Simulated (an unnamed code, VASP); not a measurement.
# Nb in VASP and in the unnamed code

Contents of INCAR:

```
PREC     = Accurate       # precision mode
ENCUT    = 520            # plane-wave cutoff, eV
EDIFF    = 1E-6           # SCF threshold, eV
ISMEAR   = 0              # smearing method
SIGMA    = 0.1            # smearing width, eV
LREAL    = False          # projectors in reciprocal space
LASPH    = True           # aspherical terms in the spheres
NELM     = 100            # most SCF steps
ALGO     = Fast           # electronic algorithm
ISIF     = 2              # what is computed and relaxed
LWAVE    = False          # write WAVECAR
LCHARG   = False          # write CHGCAR
GGA      = CA             # functional
NBANDS   = 12             # bands
```

Contents of KPOINTS:

```
Automatic mesh
0
Gamma
  8 8 8
```

File POSCAR:

```
Nb
1.0
   -1.6588161900      1.6588161900      1.6588161900
    1.6588161900     -1.6588161900      1.6588161900
    1.6588161900      1.6588161900     -1.6588161900
Nb
1
Direct
    0.0000000000      0.0000000000      0.0000000000
```

Input for the unnamed code:

```yaml
crystal:
  lattice:
    - [-1.65881619, 1.65881619, 1.65881619]
    - [1.65881619, -1.65881619, 1.65881619]
    - [1.65881619, 1.65881619, -1.65881619]
  atoms:
    - { symbol: Nb, position: [0.0, 0.0, 0.0] }
basis:
  ecutwfc: 420
kpoints:
  mp_grid: { grid: [8, 8, 8] }
hamiltonian:
  xc: lda
  pseudopotentials: { kind: paw, paw: { folder: soft_1 } }
scf:
  occupations: { method: gaussian, width: 0.1 }
output:
  forces: true
  stress: true
  eigenvalues: true
```

Alike in both runs: task single point; functional LDA; k mesh 8 × 8 × 8; occupations gaussian, width 0.1 eV; no spin polarisation.

|  | VASP | unnamed code |
| --- | --- | --- |
| version | VASP 6.6.1 | unnamed code |
| potentials or method | VASP PAW LDA potentials, release 64 (Nb_sv), cutoff 520 eV | scalar-relativistic, plane waves, PAW |
| valence electrons in the cell | 13 | 13 |

The unnamed code gave:

```
gap on the k mesh at the Fermi level (eV) : none
pressure (GPa)                            : -10.4
```

Question: Estimate VASP's values.

Answer: gap on the k mesh at the Fermi level (eV): none; pressure (GPa): -10.6.

LDA's correlation is that of Perdew and Zunger in VASP and of Perdew and Wang (1992) in the unnamed code. A gap of «none» marks a metal or a gap that the smearing closes.

Run times:

- unnamed code: 0.33 s of wall time on 4 threads of an Arm Neoverse V1, started by `dft run input.yaml --threads 4 --pin off --max-ram 10240MiB --backend cpu --events-out ev --progress --plain --runs-dir out`.

Each run was timed once on a shared host, so it is rough. A run may also have computed things that aren't shown. The unnamed code was a development build. These times show the scale of the cost.
